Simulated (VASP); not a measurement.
# SnTe (F-43m) in VASP: relaxation of cell and atoms with PBEsol

Aim: the relaxation of cell and atoms of SnTe with PBEsol.

Everything below comes from runs of VASP 6.6.1. Logs are shortened: lines on timing, memory, paths and dates and some standing lists are left out, and cuts for length are marked.

### Step 1. The cell of the first run

It takes space group F-43m (No. 216, cubic). The conventional cell has a = 7.222 Å, b = 7.222 Å, c = 7.222 Å, α = 90.00°, β = 90.00°, γ = 90.00°. Within 4.1 Å of Sn (site symmetry -43m) lie 4 Te at 3.13 Å. Within 4.1 Å of Te (site symmetry -43m) lie 4 Sn at 3.13 Å.

### Step 2. Relaxation of cell and atoms, PBEsol

Input file INCAR:

```
SYSTEM = SnTe
  PREC = Accurate
  ENCUT = 500
  EDIFF = 1E-7
  ISMEAR = 0
  SIGMA = 0.01
  LREAL = .FALSE.
  LASPH = .TRUE.
  NELM = 120
  ALGO = Normal
  ISIF = 3
  LWAVE = .FALSE.
  LCHARG = .FALSE.
  GGA = PS
  IBRION = 2
  NSW = 60
  EDIFFG = -0.005
  GGA_COMPAT = .FALSE.
  NELMIN = 4
```

Input file KPOINTS:

```
regular mesh
0
G
  6 6 6
  0 0 0
```

Input file POSCAR:

```
SnTe
1.0
    0.0000000000      3.6111460000      3.6111460000
    3.6111460000      0.0000000000      3.6111460000
    3.6111460000      3.6111460000      0.0000000000
Sn Te
1 1
Direct
    0.0000000000      0.0000000000      0.0000000000
    0.7500000000      0.7500000000      0.7500000000
```

Potentials or basis: VASP PAW PBE potentials, release 64 (Sn_d, Te).

Launch:

```sh
> cat potpaw_PBE.64/Sn_d/POTCAR potpaw_PBE.64/Te/POTCAR > POTCAR
> mpirun -np 1 vasp_std > vasp.out
```

OUTCAR:

```text
SYSTEM = SnTe
   PREC = Accurate
   ENCUT = 500
   EDIFF = 1E-7
   ISMEAR = 0
   LREAL = .FALSE.
   LASPH = .TRUE.
   NELM = 120
   ISIF = 3
   GGA = PS
   IBRION = 2
   NSW = 60
   EDIFFG = -0.005
   NELMIN = 4

 ion  position               nearest neighbor table
   1  0.000  0.000  0.000-   2 3.13   2 3.13   2 3.13   2 3.13
   2  0.750  0.750  0.750-   1 3.13   1 3.13   1 3.13   1 3.13

  LATTYP: Found a face centered cubic cell.
 ALAT       =     7.2222920000

  Lattice vectors:

 A1 = (   0.0000000000,   3.6111460000,   3.6111460000)
 A2 = (   3.6111460000,   0.0000000000,   3.6111460000)
 A3 = (   3.6111460000,   3.6111460000,   0.0000000000)

Analysis of symmetry for initial positions (statically):
=====================================================================
 Subroutine PRICEL returns:
 Original cell was already a primitive cell.

 Routine SETGRP: Setting up the symmetry group for a
 face centered cubic supercell.

 Subroutine GETGRP returns: Found 24 space group operations
 (whereof 24 operations were pure point group operations)
 out of a pool of 48 trial point group operations.

The static configuration has the point symmetry T_d .

Analysis of symmetry for dynamics (positions and initial velocities):
=====================================================================
 Subroutine PRICEL returns:
 Original cell was already a primitive cell.

 Routine SETGRP: Setting up the symmetry group for a
 face centered cubic supercell.

 Subroutine GETGRP returns: Found 24 space group operations
 (whereof 24 operations were pure point group operations)
 out of a pool of 48 trial point group operations.

The dynamic configuration has the point symmetry T_d .

 Subroutine INISYM returns: Found 24 space group operations
 (whereof 24 operations are pure point group operations),
 and found     1 'primitive' translations

----------------------------------------------------------------------------------------

                                     Primitive cell

  volume of cell :      94.1814

  direct lattice vectors                    reciprocal lattice vectors
     0.000000000  3.611146000  3.611146000    -0.138460201  0.138460201  0.138460201
     3.611146000  0.000000000  3.611146000     0.138460201 -0.138460201  0.138460201
     3.611146000  3.611146000  0.000000000     0.138460201  0.138460201 -0.138460201

  length of vectors
     5.106931649  5.106931649  5.106931649     0.239820102  0.239820102  0.239820102

  position of ions in fractional coordinates (direct lattice)
     0.000000000  0.000000000  0.000000000
     0.750000000  0.750000000  0.750000000

  ion indices of the primitive-cell ions
   primitive index   ion index
                 1           1
                 2           2

----------------------------------------------------------------------------------------

 KPOINTS: regular mesh

Automatic generation of k-mesh.
 Grid dimensions read from file:
 generate k-points for:    6    6    6

 Generating k-lattice:

  Cartesian coordinates                     Fractional coordinates (reciprocal lattice)
    -0.023076700  0.023076700  0.023076700     0.166666667  0.000000000  0.000000000
     0.023076700 -0.023076700  0.023076700     0.000000000  0.166666667  0.000000000
     0.023076700  0.023076700 -0.023076700     0.000000000  0.000000000  0.166666667

  Length of vectors
     0.039970017  0.039970017  0.039970017

  Shift w.r.t. Gamma in fractional coordinates (k-lattice)
     0.000000000  0.000000000  0.000000000

 Subroutine IBZKPT returns following result:
 ===========================================

 Found     16 irreducible k-points:

 Following reciprocal coordinates:
            Coordinates               Weight
  0.000000  0.000000  0.000000      1.000000
  0.166667  0.000000  0.000000      8.000000
  0.333333  0.000000  0.000000      8.000000
  0.500000  0.000000  0.000000      4.000000
  0.166667  0.166667  0.000000      6.000000
  0.333333  0.166667  0.000000     24.000000
[... 8 lines left out ...]
 -0.333333  0.333333  0.166667     24.000000
 -0.333333  0.500000  0.166667     12.000000
   k-points           NKPTS =     16   k-points in BZ     NKDIM =     16   number of bands    NBANDS=     14
   number of dos      NEDOS =    301   number of ions     NIONS =      2
   total plane-waves  NPLWV =  64000
   dimension x,y,z NGX =    40 NGY =   40 NGZ =   40
   dimension x,y,z NGXF=    80 NGYF=   80 NGZF=   80
   ions per type =               1   1
   NGX,Y,Z   is equivalent  to a cutoff of  13.02, 13.02, 13.02 a.u.
   NGXF,Y,Z  is equivalent  to a cutoff of  26.04, 26.04, 26.04 a.u.
 SYSTEM =  SnTe
   PREC   = accura    normal or accurate (medium, high low for compatibility)
   ISTART =      0    job   : 0-new  1-cont  2-samecut
   ICHARG =      2    charge: 1-file 2-atom 10-const
   ISPIN  =      1    spin polarized calculation?
   LNONCOLLINEAR =      F non collinear calculations
   LSORBIT =      F    spin-orbit coupling
   LASPH  =      T    aspherical Exc in radial PAW
   ENCUT  =  500.0 eV  36.75 Ry    6.06 a.u.   9.31  9.31  9.31*2*pi/ulx,y,z
   NELM   =    120;   NELMIN=  4; NELMDL= -5     # of ELM steps
   EDIFF  = 0.1E-06   stopping-criterion for ELM
   LREAL  =      F    real-space projection
   EDIFFG = -.5E-02   stopping-criterion for IOM
   NSW    =     60    number of steps for IOM
   IBRION =      2    ionic relax: 0-MD 1-quasi-New 2-CG
   NFREE  =      1    steps in history (QN), initial steepest desc. (CG)
   ISIF   =      3    stress and relaxation
   ISYM   =      2    0-nonsym 1-usesym 2-fastsym
   POTIM  = 0.5000    time-step for ionic-motion
   TEBEG  =    0.0;   TEEND  =   0.0 temperature during run
   PSTRESS=    0.0 pullay stress
   NELECT =      20.0000    total number of electrons
   NUPDOWN=      -1.0000    fix difference up-down
   EMIN   =  10.00;   EMAX   =-10.00  energy-range for DOS
   EFERMI =   0.00;   METHOD = LEGACY
   ISMEAR =     0;   SIGMA  =   0.01  broadening in eV -4-tet -1-fermi 0-gaus
   EFERMI_NEDOS =   21; number of points for ismear=-14 and -15
   IALGO  =     38    algorithm
   IMIX   =      4    mixing-type and parameters
     AMIX     =   0.40;   BMIX     =  1.00
     AMIX_MAG =   1.60;   BMIX_MAG =  1.00
  volume/ion in A,a.u.               =      47.09       317.78
  Fermi-wavevector in a.u.,A,eV,Ry     =   0.976704  1.845704 12.979296  0.953951
  Thomas-Fermi vector in A             =   2.107344
   LORBIT       =      0    0 simple, 1 ext, 2 COOP (PROOUT), +10 PAW based schemes
   GGA     = PS    functional components
   LHFCALC =     F    Hartree Fock is set to
   AEXX    =    0.0000 exact exchange contribution
   IVDW    =     0    specifies the selected vdW correction
   LEPSILON=     F    determine dielectric tensor
   LRPA    =     F    only Hartree local field effects (RPA)
 conjugate gradient relaxation of ions
 non-spin polarized calculation
 Gauss-broadening in eV      SIGMA  =   0.01
  energy-cutoff  :      500.00
  volume of cell :       94.18
 maximum number of plane-waves:      2421
 NGX is ok and might be reduce to    40

--------------------------------------- Ionic step        1  -------------------------------------------

 number of electron      19.9999999 magnetization

 Free energy of the ion-electron system (eV)
  ---------------------------------------------------
  ext. energy  EPLUGINS =         0.00000000
  ---------------------------------------------------
  free energy    TOTEN  =        -7.60179425 eV

  energy without entropy =       -7.60179425  energy(sigma->0) =       -7.60179425

------------------------ aborting loop because EDIFF is reached ----------------------------------------

  FORCE on cell =-STRESS in cart. coord.  units (eV):
  Direction    XX          YY          ZZ          XY          YZ          ZX
  --------------------------------------------------------------------------------------
  -------------------------------------------------------------------------------------
  Total       -0.7955038     -0.7955038     -0.7955038     -0.0000000     -0.0000000      0.0000000
  in kB      -13.5328004    -13.5328004    -13.5328004     -0.0000000     -0.0000000      0.0000000
  external PRESSURE =     -13.5328004 kB  Pullay stress =       0.0000000 kB

 VOLUME and BASIS-vectors are now :
 -----------------------------------------------------------------------------
  energy-cutoff  :      500.00
  volume of cell :       94.18
      direct lattice vectors                 reciprocal lattice vectors
     0.000000000  3.611146000  3.611146000    -0.138460201  0.138460201  0.138460201
     3.611146000  0.000000000  3.611146000     0.138460201 -0.138460201  0.138460201
     3.611146000  3.611146000  0.000000000     0.138460201  0.138460201 -0.138460201

 POSITION                                       TOTAL-FORCE (eV/Angst)
 -----------------------------------------------------------------------------------
      0.00000      0.00000      0.00000        -0.000000      0.000000     -0.000000
      5.41672      5.41672      5.41672         0.000000     -0.000000      0.000000
 -----------------------------------------------------------------------------------
    total drift:                                0.000000      0.000000      0.000000

  FREE ENERGIE OF THE ION-ELECTRON SYSTEM (eV)
  ---------------------------------------------------
  free  energy   TOTEN  =        -7.6017942454 eV
[... 17 lines left out ...]
 VOLUME and BASIS-vectors are now :
 -----------------------------------------------------------------------------
  energy-cutoff  :      500.00
  volume of cell :       88.86
      direct lattice vectors                 reciprocal lattice vectors
    -0.000000000  3.541853141  3.541853141    -0.141169038  0.141169038  0.141169038
     3.541853141  0.000000000  3.541853141     0.141169038 -0.141169038  0.141169038
     3.541853141  3.541853141  0.000000000     0.141169038  0.141169038 -0.141169038

 POSITION                                       TOTAL-FORCE (eV/Angst)
 -----------------------------------------------------------------------------------
      7.08371      3.54185      3.54185         0.000000      0.000000      0.000000
      5.31278      5.31278      5.31278        -0.000000     -0.000000     -0.000000
 -----------------------------------------------------------------------------------
    total drift:                                0.000000      0.000000      0.000000

  FREE ENERGIE OF THE ION-ELECTRON SYSTEM (eV)
  ---------------------------------------------------
  free  energy   TOTEN  =        -7.6241590323 eV

  energy  without entropy=       -7.6241590322  energy(sigma->0) =       -7.62415903

--------------------------------------- Ionic step        3  -------------------------------------------

 number of electron      20.0000003 magnetization

 Free energy of the ion-electron system (eV)
  ---------------------------------------------------
  ext. energy  EPLUGINS =         0.00000000
  ---------------------------------------------------
  free energy    TOTEN  =        -7.62422697 eV

  energy without entropy =       -7.62422697  energy(sigma->0) =       -7.62422697

 E-fermi :   3.4451     XC(G=0):  -7.8539

 val. band max:        3.4004995961   @ k =  -0.3333   0.5000   0.1667
 cond. band min:       3.4862080798   @ k =   0.5000   0.5000   0.0000
 fundamental gap:      0.0857084837
 Fermi energy:         3.4451450679

 k-point     1 :       0.0000    0.0000    0.0000
  band No.  band energies     occupation
      1     -18.1789      2.00000
      2     -18.1789      2.00000
      3     -18.1789      2.00000
      4     -18.1659      2.00000
      5     -18.1659      2.00000
      6      -8.3132      2.00000
      7      -1.5362      2.00000
      8       1.4691      2.00000
      9       1.4691      2.00000
     10       1.4691      2.00000
     11       4.4736      0.00000
     12       4.4736      0.00000
     13       4.4736      0.00000
     14       7.4855      0.00000

 k-point     2 :       0.1667    0.0000    0.0000
  band No.  band energies     occupation
      1     -18.1794      2.00000
      2     -18.1784      2.00000
      3     -18.1784      2.00000
      4     -18.1658      2.00000
      5     -18.1658      2.00000
      6      -8.1849      2.00000
      7      -2.1636      2.00000
      8       1.2925      2.00000
      9       1.2925      2.00000
     10       1.6110      2.00000
     11       4.7554      0.00000
     12       4.7636      0.00000
     13       4.7636      0.00000
     14       8.3194      0.00000
[... 249 lines left out ...]
 VOLUME and BASIS-vectors are now :
 -----------------------------------------------------------------------------
  energy-cutoff  :      500.00
  volume of cell :       89.12
      direct lattice vectors                 reciprocal lattice vectors
    -0.000000000  3.545276511  3.545276511    -0.141032723  0.141032723  0.141032723
     3.545276511  0.000000000  3.545276511     0.141032723 -0.141032723  0.141032723
     3.545276511  3.545276511  0.000000000     0.141032723  0.141032723 -0.141032723

 POSITION                                       TOTAL-FORCE (eV/Angst)
 -----------------------------------------------------------------------------------
     -0.00000      0.00000      0.00000         0.000000      0.000000      0.000000
      5.31791      5.31791      5.31791         0.000000     -0.000000     -0.000000
 -----------------------------------------------------------------------------------
    total drift:                                0.000000      0.000000      0.000000

  FREE ENERGIE OF THE ION-ELECTRON SYSTEM (eV)
  ---------------------------------------------------
  free  energy   TOTEN  =        -7.6242269669 eV

  energy  without entropy=       -7.6242269669  energy(sigma->0) =       -7.62422697

 reached required accuracy - stopping structural energy minimisation
```

Wall time 70 s (1 thread of Intel Xeon 8481C, shared host); peak memory 0.25 GiB.

Results:

```yaml
Free_energy: -7.6242 eV
Relaxed_volume: 44.56 Å³/atom
Relaxed_cell: a = 5.014 Å, b = 5.014 Å, c = 5.014 Å, α = 60.00°, β = 60.00°, γ = 60.00°
Space_group_after_relaxing_to_0.1_Å: F-43m (No. 216)
Energy_gained_by_relaxing: 11.2 meV/atom
Ionic_steps: 3
Pressure_after_relaxing: 0.0 GPa
Band_gap_on_the_k_mesh: 0.09 eV (least direct gap 0.69 eV)
```

Step by step:
```csv
step,energy change (eV),largest force (eV/Å),pressure (GPa),volume (Å³)
1,0.0000,0.0000,-1.35,94.18
2,-0.0224,0.0000,0.08,88.86
3,-0.0224,0.0000,0.01,89.12
```

Final structure:
```
CELL_PARAMETERS angstrom
0.00000 3.54528 3.54528
3.54528 0.00000 3.54528
3.54528 3.54528 0.00000
ATOMIC_POSITIONS crystal
Sn 0.00000 0.00000 0.00000
Te 0.75000 0.75000 0.75000
```

Caveat: semilocal functionals underestimate gaps, and a narrow one can read as zero; the PAW data sets were made with another functional, which shifts forces and pressure a little; spin-orbit coupling is left out, which moves the levels of the heavy elements.
